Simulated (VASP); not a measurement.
# GaAs in VASP: settings compared

Aim: see how the results for GaAs move with the level of theory and the settings. Levels: PBE-based screened hybrid with 25 % exact exchange, PBE, revPBE+D3(BJ). Tasks: single point.

Program: VASP 6.6.1. These are calculated values, not measurements. Logs are shortened: lines on timing, memory, paths and dates and some standing lists are left out, and cuts for length are marked.

## Step 1: The cell of the first run

The structure is cubic, space group F-43m (No. 216). The conventional cell has a = 5.728 Å, b = 5.728 Å, c = 5.728 Å, α = 90.00°, β = 90.00°, γ = 90.00°. As (site symmetry -43m) has 4 Ga at 2.48 Å within 3.3 Å. Ga (site symmetry -43m) has 4 As at 2.48 Å within 3.3 Å.

## Step 2: Single point, PBE-based screened hybrid with 25 % exact exchange

Contents of POSCAR:

```
GaAs
1.0
    0.0000000000      2.8640496607      2.8640496607
    2.8640496607      0.0000000000      2.8640496607
    2.8640496607      2.8640496607      0.0000000000
As Ga
1 1
Direct
    0.7500000000      0.7500000000      0.7500000000
    0.0000000000      0.0000000000      0.0000000000
```

Contents of INCAR.step1:

```
SYSTEM = GaAs
PREC     = Accurate       ! precision mode
ENCUT    = 520            ! plane-wave cutoff, eV
EDIFF    = 1E-5           ! SCF threshold, eV
ISMEAR   = -1             ! smearing method
SIGMA    = 0.05           ! smearing width, eV
LREAL    = .False.        ! projectors in reciprocal space
LASPH    = .True.         ! aspherical terms in the spheres
NELM     = 60             ! most SCF steps
ALGO     = Normal         ! electronic algorithm
ISIF     = 2              ! what is computed and relaxed
LWAVE    = .True.         ! write WAVECAR
LCHARG   = .False.        ! write CHGCAR
GGA      = PE             ! functional
NBANDS   = 16             ! bands
```

Contents of INCAR.step2:

```
SYSTEM = GaAs
PREC     = Accurate       ! precision mode
ENCUT    = 520            ! plane-wave cutoff, eV
EDIFF    = 1E-6           ! SCF threshold, eV
ISMEAR   = -1             ! smearing method
SIGMA    = 0.05           ! smearing width, eV
LREAL    = .False.        ! projectors in reciprocal space
LASPH    = .True.         ! aspherical terms in the spheres
NELM     = 60             ! most SCF steps
ALGO     = Normal         ! electronic algorithm
ISIF     = 2              ! what is computed and relaxed
LWAVE    = .False.        ! write WAVECAR
LCHARG   = .False.        ! write CHGCAR
GGA      = PE             ! functional
LHFCALC  = .True.         ! exact exchange
AEXX     = 0.25           ! exact-exchange fraction
HFSCREEN = 0.3            ! screening, 1/A
PRECFOCK = Normal       
ISTART   = 1            
NBANDS   = 16             ! bands
```

Contents of KPOINTS:

```
Automatic mesh
0
Gamma
  4 4 4
  0 0 0
```

Potentials or basis: VASP PAW PBE potentials, release 64 (As, Ga_d).

Run with:

```bash
$ cat potpaw_PBE.64/As/POTCAR potpaw_PBE.64/Ga_d/POTCAR > POTCAR
$ cp INCAR.step1 INCAR
$ mpirun -np 1 vasp_std > vasp.out
$ cp INCAR.step2 INCAR
$ mpirun -np 1 vasp_std > vasp.out
```

OUTCAR:

```text
SYSTEM = GaAs
   PREC = Accurate
   ENCUT = 520
   EDIFF = 1E-6
   ISMEAR = -1
   LREAL = .False.
   LASPH = .True.
   NELM = 60
   ISIF = 2
   GGA = PE
   LHFCALC = .True.
   AEXX = 0.25
   HFSCREEN = 0.3
   PRECFOCK = Normal
   ISTART = 1

 ion  position               nearest neighbor table
   1  0.750  0.750  0.750-   2 2.48   2 2.48   2 2.48   2 2.48
   2  0.000  0.000  0.000-   1 2.48   1 2.48   1 2.48   1 2.48

  LATTYP: Found a face centered cubic cell.
 ALAT       =     5.7280993214

  Lattice vectors:

 A1 = (   0.0000000000,   2.8640496607,   2.8640496607)
 A2 = (   2.8640496607,   0.0000000000,   2.8640496607)
 A3 = (   2.8640496607,   2.8640496607,   0.0000000000)

Analysis of symmetry for initial positions (statically):
=====================================================================
 Subroutine PRICEL returns:
 Original cell was already a primitive cell.

 Routine SETGRP: Setting up the symmetry group for a
 face centered cubic supercell.

 Subroutine GETGRP returns: Found 24 space group operations
 (whereof 24 operations were pure point group operations)
 out of a pool of 48 trial point group operations.

The static configuration has the point symmetry T_d .

Analysis of symmetry for dynamics (positions and initial velocities):
=====================================================================
 Subroutine PRICEL returns:
 Original cell was already a primitive cell.

 Routine SETGRP: Setting up the symmetry group for a
 face centered cubic supercell.

 Subroutine GETGRP returns: Found 24 space group operations
 (whereof 24 operations were pure point group operations)
 out of a pool of 48 trial point group operations.

The dynamic configuration has the point symmetry T_d .

 Subroutine INISYM returns: Found 24 space group operations
 (whereof 24 operations are pure point group operations),
 and found     1 'primitive' translations

----------------------------------------------------------------------------------------

                                     Primitive cell

  volume of cell :      46.9863

  direct lattice vectors                    reciprocal lattice vectors
     0.000000000  2.864049661  2.864049661    -0.174577978  0.174577978  0.174577978
     2.864049661  0.000000000  2.864049661     0.174577978 -0.174577978  0.174577978
     2.864049661  2.864049661  0.000000000     0.174577978  0.174577978 -0.174577978

  length of vectors
     4.050377873  4.050377873  4.050377873     0.302377929  0.302377929  0.302377929

  position of ions in fractional coordinates (direct lattice)
     0.750000000  0.750000000  0.750000000
     0.000000000  0.000000000  0.000000000

  ion indices of the primitive-cell ions
   primitive index   ion index
                 1           1
                 2           2

----------------------------------------------------------------------------------------

 KPOINTS: Automatic mesh

Automatic generation of k-mesh.
 Grid dimensions read from file:
 generate k-points for:    4    4    4

 Generating k-lattice:

  Cartesian coordinates                     Fractional coordinates (reciprocal lattice)
    -0.043644495  0.043644495  0.043644495     0.250000000  0.000000000  0.000000000
     0.043644495 -0.043644495  0.043644495     0.000000000  0.250000000  0.000000000
     0.043644495  0.043644495 -0.043644495     0.000000000  0.000000000  0.250000000

  Length of vectors
     0.075594482  0.075594482  0.075594482

  Shift w.r.t. Gamma in fractional coordinates (k-lattice)
     0.000000000  0.000000000  0.000000000

 Subroutine IBZKPT returns following result:
 ===========================================

 Found      8 irreducible k-points:

 Following reciprocal coordinates:
            Coordinates               Weight
  0.000000  0.000000  0.000000      1.000000
  0.250000  0.000000  0.000000      8.000000
  0.500000  0.000000  0.000000      4.000000
  0.250000  0.250000  0.000000      6.000000
  0.500000  0.250000  0.000000     24.000000
 -0.250000  0.250000  0.000000     12.000000
  0.500000  0.500000  0.000000      3.000000
 -0.250000  0.500000  0.250000      6.000000
   k-points           NKPTS =      8   k-points in BZ     NKDIM =     64   number of bands    NBANDS=     16
   number of dos      NEDOS =    301   number of ions     NIONS =      2
   total plane-waves  NPLWV =  27000
   dimension x,y,z NGX =    30 NGY =   30 NGZ =   30
   dimension x,y,z NGXF=    60 NGYF=   60 NGZF=   60
   ions per type =               1   1
   NGX,Y,Z   is equivalent  to a cutoff of  12.31, 12.31, 12.31 a.u.
   NGXF,Y,Z  is equivalent  to a cutoff of  24.63, 24.63, 24.63 a.u.
 SYSTEM =  GaAs
   PREC   = accura    normal or accurate (medium, high low for compatibility)
   ISTART =      1    job   : 0-new  1-cont  2-samecut
   ICHARG =      0    charge: 1-file 2-atom 10-const
   ISPIN  =      1    spin polarized calculation?
   LNONCOLLINEAR =      F non collinear calculations
   LSORBIT =      F    spin-orbit coupling
   LASPH  =      T    aspherical Exc in radial PAW
   ENCUT  =  520.0 eV  38.22 Ry    6.18 a.u.   7.53  7.53  7.53*2*pi/ulx,y,z
   NELM   =     60;   NELMIN=  2; NELMDL=  0     # of ELM steps
   EDIFF  = 0.1E-05   stopping-criterion for ELM
   LREAL  =      F    real-space projection
   EDIFFG = 0.1E-04   stopping-criterion for IOM
   NSW    =      0    number of steps for IOM
   IBRION =     -1    ionic relax: 0-MD 1-quasi-New 2-CG
   NFREE  =      0    steps in history (QN), initial steepest desc. (CG)
   ISIF   =      2    stress and relaxation
   ISYM   =      3    0-nonsym 1-usesym 2-fastsym
   POTIM  = 0.5000    time-step for ionic-motion
   TEBEG  =    0.0;   TEEND  =   0.0 temperature during run
   PSTRESS=    0.0 pullay stress
   NELECT =      18.0000    total number of electrons
   NUPDOWN=      -1.0000    fix difference up-down
   EMIN   =  10.00;   EMAX   =-10.00  energy-range for DOS
   EFERMI =   0.00;   METHOD = LEGACY
   ISMEAR =    -1;   SIGMA  =   0.05  broadening in eV -4-tet -1-fermi 0-gaus
   EFERMI_NEDOS =   21; number of points for ismear=-14 and -15
   IALGO  =     38    algorithm
   IMIX   =      1    mixing-type and parameters
     AMIX     =   0.40;   BMIX     =  1.00
     AMIX_MAG =   1.60;   BMIX_MAG =  1.00
  volume/ion in A,a.u.               =      23.49       158.54
  Fermi-wavevector in a.u.,A,eV,Ry     =   1.188982  2.246849 19.234246  1.413677
  Thomas-Fermi vector in A             =   2.325099
   LORBIT       =      0    0 simple, 1 ext, 2 COOP (PROOUT), +10 PAW based schemes
   GGA     = PE    functional components
   LHFCALC =     T    Hartree Fock is set to
   PRECFOCK=normal    Normal, Fast or Accurate (Low or Medium for compatibility)
   ENCUT4O =  -1.0   cutoff for four orbital integrals eV
   NKREDX  =     1    reduce k-point grid by
   NKREDY  =     1    reduce k-point grid by
   NKREDZ  =     1    reduce k-point grid by
   AEXX    =    0.2500 exact exchange contribution
   HFSCREEN=    0.3000 screening length (either q_TF or 0.3 A-1)
   HFSCREENC=   0.3000 screening length for correlation (either q_TF or 0.3 A-1)
   ENCUTFOCK=  -1.0 apply spherical cutoff to Coloumb kernel
   IVDW    =     0    specifies the selected vdW correction
   LEPSILON=     F    determine dielectric tensor
   LRPA    =     F    only Hartree local field effects (RPA)
 non-spin polarized calculation
  energy-cutoff  :      520.00
  volume of cell :       46.99
 maximum number of plane-waves:      1283
  NGX = 24; NGY = 24; NGZ = 24

 number of electron      17.9999984 magnetization

 Free energy of the ion-electron system (eV)
  ---------------------------------------------------
  ext. energy  EPLUGINS =         0.00000000
  ---------------------------------------------------
  free energy    TOTEN  =        -9.40915017 eV

  energy without entropy =       -9.40914645  energy(sigma->0) =       -9.40914831

 E-fermi :   3.7704     XC(G=0):  -7.9490

 val. band max:        3.2606487421   @ k =   0.0000   0.0000   0.0000
 cond. band min:       4.2253077808   @ k =   0.0000   0.0000   0.0000
 fundamental gap:      0.9646590387
 Fermi energy:         3.7704429501

 k-point     1 :       0.0000    0.0000    0.0000
  band No.  band energies     occupation
      1     -13.9826      2.00000
      2     -13.9826      2.00000
      3     -13.9826      2.00000
      4     -13.9111      2.00000
      5     -13.9111      2.00000
      6     -10.2709      2.00000
[... 8 lines left out ...]
     15      14.0273      0.00000
     16      14.0273      0.00000

 k-point     2 :       0.2500    0.0000    0.0000
  band No.  band energies     occupation
      1     -14.0049      2.00000
      2     -13.9736      2.00000
      3     -13.9736      2.00000
      4     -13.9109      2.00000
      5     -13.9109      2.00000
      6      -9.5661      2.00000
[... 8 lines left out ...]
     15      12.9286      0.00000
     16      12.9286      0.00000

 k-point     3 :       0.5000    0.0000    0.0000
  band No.  band energies     occupation
      1     -14.0263      2.00000
      2     -13.9666      2.00000
      3     -13.9666      2.00000
      4     -13.9087      2.00000
      5     -13.9087      2.00000
      6      -8.4817      2.00000
[... 8 lines left out ...]
     15      15.8607      0.00000
     16      15.8607      0.00000

 k-point     4 :       0.2500    0.2500    0.0000
  band No.  band energies     occupation
      1     -14.0204      2.00000
      2     -13.9638      2.00000
      3     -13.9638      2.00000
      4     -13.9191      2.00000
      5     -13.9061      2.00000
      6      -9.3210      2.00000
[... 8 lines left out ...]
     15      15.0591      0.00000
     16      15.3764      0.00000

 k-point     5 :       0.5000    0.2500    0.0000
  band No.  band energies     occupation
      1     -14.0369      2.00000
      2     -13.9582      2.00000
      3     -13.9548      2.00000
      4     -13.9191      2.00000
      5     -13.9058      2.00000
      6      -8.1765      2.00000
[... 8 lines left out ...]
     15      15.9888      0.00000
     16      16.5500      0.00000

 k-point     6 :      -0.2500    0.2500    0.0000
  band No.  band energies     occupation
      1     -14.0257      2.00000
      2     -13.9636      2.00000
      3     -13.9629      2.00000
      4     -13.9123      2.00000
      5     -13.9109      2.00000
      6      -8.5975      2.00000
[... 8 lines left out ...]
     15      14.3320      0.00000
     16      16.6444      0.00000

 k-point     7 :       0.5000    0.5000    0.0000
  band No.  band energies     occupation
      1     -14.0531      2.00000
      2     -13.9444      2.00000
      3     -13.9444      2.00000
      4     -13.9290      2.00000
      5     -13.9012      2.00000
      6      -7.7165      2.00000
[... 8 lines left out ...]
     15      17.2676      0.00000
     16      17.2696      0.00000

 k-point     8 :      -0.2500    0.5000    0.2500
  band No.  band energies     occupation
      1     -14.0417      2.00000
      2     -13.9585      2.00000
      3     -13.9465      2.00000
      4     -13.9197      2.00000
      5     -13.9076      2.00000
      6      -7.6667      2.00000
[... 8 lines left out ...]
     15      16.1949      0.00000
     16      17.2566      0.00000

------------------------ aborting loop because EDIFF is reached ----------------------------------------

  FORCE on cell =-STRESS in cart. coord.  units (eV):
  Direction    XX          YY          ZZ          XY          YZ          ZX
  --------------------------------------------------------------------------------------
  -------------------------------------------------------------------------------------
  Total       -0.3605826     -0.3605826     -0.3605826      0.0000000      0.0000000     -0.0000000
  in kB      -12.2954314    -12.2954314    -12.2954314      0.0000000      0.0000000     -0.0000000
  external PRESSURE =     -12.2954314 kB  Pullay stress =       0.0000000 kB

 VOLUME and BASIS-vectors are now :
 -----------------------------------------------------------------------------
  energy-cutoff  :      520.00
  volume of cell :       46.99
      direct lattice vectors                 reciprocal lattice vectors
     0.000000000  2.864049661  2.864049661    -0.174577978  0.174577978  0.174577978
     2.864049661  0.000000000  2.864049661     0.174577978 -0.174577978  0.174577978
     2.864049661  2.864049661  0.000000000     0.174577978  0.174577978 -0.174577978

 POSITION                                       TOTAL-FORCE (eV/Angst)
 -----------------------------------------------------------------------------------
      4.29607      4.29607      4.29607         0.000000      0.000000      0.000000
      0.00000      0.00000      0.00000        -0.000000     -0.000000     -0.000000
 -----------------------------------------------------------------------------------
    total drift:                                0.000061      0.000073      0.000053

  FREE ENERGIE OF THE ION-ELECTRON SYSTEM (eV)
  ---------------------------------------------------
  free  energy   TOTEN  =        -9.4091501747 eV

  energy  without entropy=       -9.4091464494  energy(sigma->0) =       -9.40914831
```

Wall time 8.2 min (1 thread of AMD EPYC 7R43 (Zen 3), shared host); peak memory 0.24 GiB.

What came out:

* Free energy: -9.4092 eV
* Pressure: -1.2 GPa
* Band gap on the k mesh: 0.96 eV

Levels at points of the mesh, in eV from the valence-band top:
| k point | band 6 | band 7 | band 8 | band 9 | band 10 | band 11 | band 12 | band 13 |
| --- | --- | --- | --- | --- | --- | --- | --- | --- |
| (0.00, 0.00, 0.00) | -13.53 | 0.00 | 0.00 | 0.00 | 0.96 | 4.34 | 4.34 | 4.34 |
| (0.50, 0.00, 0.00) | -11.74 | -6.87 | -1.15 | -1.15 | 1.50 | 5.25 | 5.25 | 8.42 |
| (0.50, 0.50, 0.00) | -10.98 | -7.09 | -2.71 | -2.71 | 1.99 | 2.20 | 10.95 | 10.95 |

Caveat: the k points lie up to 0.47 Å⁻¹ apart; the PAW data sets were made with another functional, which shifts forces and pressure a little.

## Step 3: Single point, PBE (atoms moved at random)

Contents of INCAR:

```
SYSTEM = GaAs
ALGO = Normal
EDIFF = 1E-7
ENCUT = 450
ISIF = 2
ISMEAR = 0
LASPH = .True.
LCHARG = .False.
LREAL = .False.
LWAVE = .False.
NELM = 100
PREC = Accurate
SIGMA = 0.02
```

Contents of KPOINTS:

```
k-points
0
Gamma
  7 7 7
```

Contents of POSCAR:

```
GaAs
1.0
    0.0000000000      2.8268500000      2.8268500000
    2.8268500000      0.0000000000      2.8268500000
    2.8268500000      2.8268500000      0.0000000000
As Ga
1 1
Direct
    0.7450170000      0.7508990000      0.7511000000
    0.0008110000     -0.0020210000     -0.0028530000
```

Potentials or basis: VASP PAW PBE potentials, release 64 (As, Ga_d).

Run with:

```bash
$ cat potpaw_PBE.64/As/POTCAR potpaw_PBE.64/Ga_d/POTCAR > POTCAR
$ mpirun -np 1 vasp_std > vasp.out
```

Wall time 82 s (1 thread of Intel Xeon Platinum 8488C (Sapphire Rapids), shared host); peak memory 0.22 GiB.

It converged, with:

- Free energy: -8.2384 eV
- Pressure: 3.4 GPa
- Largest force: 0.210 eV/Å
- Band gap on the k mesh: 0.46 eV

Forces on the atoms (eV/Å):
```
As  -0.187  0.054  0.081
Ga   0.187 -0.054 -0.081
```

Stress tensor (GPa, compression positive):
```
 3.38 -0.24 -0.16
-0.24  3.39  0.55
-0.16  0.55  3.39
```

Levels at points of the mesh, in eV from the valence-band top:
```tsv
k point	band 6	band 7	band 8	band 9	band 10	band 11	band 12	band 13
(0.00, 0.00, 0.00)	-12.79	-0.13	-0.05	0.00	0.46	3.63	3.66	3.72
```

Caveat: the cell differs from its parent crystal (atoms moved at random); the cell stands under pressure; an odd mesh through Γ misses points on the zone boundary, where band edges can lie.

## Step 4: Single point, revPBE+D3(BJ), collinear spin (21.23 Å³/atom)

This run uses another cell than the first one, of 21.23 Å³/atom.

Contents of INCAR:

```
SYSTEM = GaAs
PREC = Accurate
ENCUT = 520
EDIFF = 1E-7
ISMEAR = 1
SIGMA = 0.025
LREAL = .FALSE.
LASPH = .TRUE.
NELM = 150
ALGO = Normal
ISIF = 2
LWAVE = .FALSE.
LCHARG = .FALSE.
ISPIN = 2
MAGMOM = 1 0
LORBIT = 11
NUPDOWN = 1.0
GGA = RE
IVDW = 12
NBANDS = 20
```

Contents of KPOINTS:

```
Automatic mesh
0
G
  8 8 8
  0 0 0
```

Contents of POSCAR:

```
GaAs
1.0
    0.0000000000      2.7691429914      2.7691429914
    2.7691429914      0.0000000000      2.7691429914
    2.7691429914      2.7691429914      0.0000000000
As Ga
1 1
Direct
    0.7500000000      0.7500000000      0.7500000000
    0.0000000000      0.0000000000      0.0000000000
```

Run with:

```bash
$ cat potpaw_PBE.64/As/POTCAR potpaw_PBE.64/Ga_d/POTCAR > POTCAR
$ mpirun -np 1 vasp_std > vasp.out
```

It took 26 s on 1 thread of Intel Xeon 6975P-C (Granite Rapids), shared host; peak memory 0.21 GiB.

The run converged. Its results:

```yaml
Free_energy: -7.3555 eV
Pressure: 9.5 GPa
Net_moment: 1.00 μB per cell
Site_moments: As +0.30; Ga +0.24 μB
Valence_electrons_inside_the_program's_atomic_spheres: As 2.84; Ga 11.78
Dispersion_energy_per_atom: -0.666 eV
```

Caveat: the cell stands under pressure; the PAW data sets were made with another functional, which shifts forces and pressure a little; the total moment is fixed, so each spin has its own Fermi level.

(Part 1 of 2 ends here.)
